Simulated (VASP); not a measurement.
Input of a VASP 6.6.1 run:

The input INCAR:

```
SYSTEM = B7P
PREC = Accurate
ENCUT = 500
EDIFF = 1E-7
ISMEAR = 0
SIGMA = 0.1
LREAL = .FALSE.
LASPH = .TRUE.
NELM = 120
ALGO = Normal
ISIF = 3
LWAVE = .FALSE.
LCHARG = .FALSE.
GGA = PE
IBRION = 2
NSW = 90
EDIFFG = -0.04
GGA_COMPAT = .FALSE.
NELMIN = 4
```

File KPOINTS:

```
Automatic mesh
0
G
  6 6 6
  0 0 0
```

The input POSCAR:

```
B7P
1.0
    0.0000000000      3.0020544530      3.0020544530
    3.0020544530      0.0000000000      3.0020544530
    3.0020544530      3.0020544530      0.0000000000
B P
7 1
Direct
    0.5000000000      0.5000000000      0.5000000000
    0.5000000000      0.0000000000      0.0000000000
    0.5000000000      0.0000000000      0.5000000000
    0.0000000000      0.5000000000      0.5000000000
    0.0000000000      0.5000000000      0.0000000000
    0.5000000000      0.5000000000      0.0000000000
    0.0000000000      0.0000000000      0.5000000000
    0.0000000000      0.0000000000      0.0000000000
```

Potentials or basis: VASP PAW PBE potentials, release 64 (B, P).

Run with:

```console
$ cat potpaw_PBE.64/B/POTCAR potpaw_PBE.64/P/POTCAR > POTCAR
$ mpirun -np 1 vasp_std > vasp.out
```

(1) Estimate the band gap on the k mesh.

(2) Estimate the space group after relaxing (to 0.1 Å).

Results:

(1) zero (bands 13 and 14 overlap by 3.54 eV).

(2) Fm-3m (No. 225).

Timing: the PBE cell relaxation behind this (8 atoms in its input) took 27 s (wall time) on one MPI rank of Intel Xeon 8481C. The host was shared with other jobs.
